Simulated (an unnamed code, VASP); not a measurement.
# Na: VASP beside the unnamed code

```
Na
1.0
     1.85547   -3.23544    0.00000
     1.85547    3.23544    0.00000
     0.00000    0.00000    6.07903
Na
2
Direct
  0.83494 0.16506 0.75000
  0.16506 0.83494 0.25000
```

Alike in both runs: functional PBEsol; k mesh 14 × 14 × 8; occupations gaussian, width 0.1 eV; no spin polarisation.

The unnamed code relaxed the structure, and its values are those at the end. VASP's run is a single point on that final structure, the one shown.

|  | VASP | unnamed code |
| --- | --- | --- |
| version | VASP 6.6.1 | unnamed code |
| potentials or method | VASP PAW PBE potentials, release 64 (Na_pv) | scalar-relativistic, plane waves, PAW |
| plane-wave cutoff (eV) | 520 | 420 |
| valence electrons in the cell | 14 | 18 |

```csv
,VASP,unnamed code,unnamed code less VASP
gap on the k mesh at the Fermi level (eV),none,none,-
pressure (GPa),0.0,0.0,-0.02
```

VASP's potentials were made for PBE, not for PBEsol. A gap of «none» marks a metal or a gap that the smearing closes. VASP's potentials hold 14 valence electrons a cell and the unnamed code's 18, so a difference there can come from the potentials and not from the codes.
